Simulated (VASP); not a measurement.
Wanted: the native input for a VASP 6.6.1 run.

```
Task                   : single point
Functional             : LDA
Potentials or basis    : VASP PAW LDA potentials, release 64 (Mg, O)
Cutoff                 : 520 eV
k mesh                 : 9 × 9 × 1
Occupations            : gaussian, width 0.02 eV
Spin                   : no spin polarisation
Dipole correction      : yes
Further INCAR settings : ALGO = Normal; EDIFF = 1e-06; NBANDS = 11; NELMDL = -8
```

The structure of MgO lies in POSCAR:

```
MgO
1.0
    3.2490000000      0.0000000000      0.0000000000
   -1.6245000000      2.8137165369      0.0000000000
    0.0000000000      0.0000000000     28.0000000000
Mg O
1 1
Direct
    0.3333333333      0.6666666667      0.5101964286
    0.6666666667      0.3333333333      0.4898035714
```

The input as run:

INCAR

```
SYSTEM = MgO
ALGO = Normal
DIPOL = 0.5 0.5 0.500
EDIFF = 1E-6
ENCUT = 520
GGA = CA
GGA_COMPAT = .FALSE.
IDIPOL = 3
ISIF = 2
ISMEAR = 0
LASPH = .TRUE.
LCHARG = .TRUE.
LDIPOL = .TRUE.
LELF = .TRUE.
LREAL = .FALSE.
LVACPOTAV = .TRUE.
LVHAR = .TRUE.
LWAVE = .FALSE.
NBANDS = 11
NELM = 120
NELMDL = -8
PREC = Accurate
SIGMA = 0.02
```

KPOINTS

```
k-points
0
G
  9 9 1
  0 0 0
```

Potentials or basis: VASP PAW LDA potentials, release 64 (Mg, O).

Run with:

```console
$ cat potpaw_LDA.64/Mg/POTCAR potpaw_LDA.64/O/POTCAR > POTCAR
$ mpirun -np 1 vasp_std > vasp.out
```

Results of the run:

```json
{
  "Largest force": "2.959 eV/Å",
  "Band gap on the k mesh": "1.65 eV"
}
```

Wall time 44 s on 1 thread of Intel Xeon 8481C, on a shared host, peak memory 0.27 GiB.
